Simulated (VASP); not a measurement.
A run of VASP 6.6.1 is set up as follows.

INCAR

```
SYSTEM = PrW2I2
PREC = Accurate ; ENCUT = 500
EDIFF = 1E-7 ; ISMEAR = 0
SIGMA = 0.2 ; LREAL = .False.
LASPH = .True. ; NELM = 200
ALGO = Normal ; ISIF = 3
LWAVE = .False. ; LCHARG = .False.
GGA = PE ; IBRION = 2
NSW = 36 ; EDIFFG = -0.08
GGA_COMPAT = .False. ; NELMIN = 4
LMAXMIX = 6
```

Contents of KPOINTS:

```
Automatic mesh
0
Gamma
  4 4 4
  0 0 0
```

File POSCAR:

```
PrW2I2
1.0
   -3.0419890700      3.0419890700      4.6396234900
    3.0419890700     -3.0419890700      4.6396234900
    3.0419890700      3.0419890700     -4.6396234900
Pr W I
1 2 2
Direct
    0.0000000000      0.0000000000      0.0000000000
    0.5000000000      0.0000000000      0.5000000000
    0.0000000000      0.5000000000      0.5000000000
    0.7500000000      0.2500000000      0.5000000000
    0.2500000000      0.7500000000      0.5000000000
```

Potentials or basis: VASP PAW PBE potentials, release 64 (Pr_3, W_sv, I), 4f in core.

The run is started by

```bash
$ cat potpaw_PBE.64/Pr_3/POTCAR potpaw_PBE.64/W_sv/POTCAR potpaw_PBE.64/I/POTCAR > POTCAR
$ mpirun -np 1 vasp_std > vasp.out
```

**Question.** What does it give for the band gap on the k mesh?

**Answer.** Zero (an odd number of electrons rules out a gap without spin polarisation).

**Question.** Estimate the space group after relaxing (to 0.1 Å).

**Answer.** I4/mmm (No. 139).

**Question.** Estimate the relaxed cell.

**Answer.** a = 6.550 Å, b = 6.550 Å, c = 6.550 Å, α = 130.22°, β = 130.22°, γ = 73.06°.

Final structure:
```
Pr W I
1.0
    -2.75683    2.75683    5.26355
     2.75683   -2.75683    5.26355
     2.75683    2.75683   -5.26355
Pr W I
1 2 2
Direct
  0.00000 0.00000 0.00000
  0.50000 0.00000 0.50000
  0.00000 0.50000 0.50000
  0.75000 0.25000 0.50000
  0.25000 0.75000 0.50000
```

Caveat: spin-orbit coupling is left out, which moves the levels of the heavy elements; the 4f electrons are frozen in the core, so they carry no moment and show no levels; the run has no spin polarisation. Spin polarisation is off, so any magnetic state and its effect on volume and gap are missing.

Cost: the PBE cell relaxation behind this (5 atoms in its input) took 8.2 min of wall time on one MPI rank of Intel Xeon 6975P-C (Granite Rapids). The host was shared with other jobs.
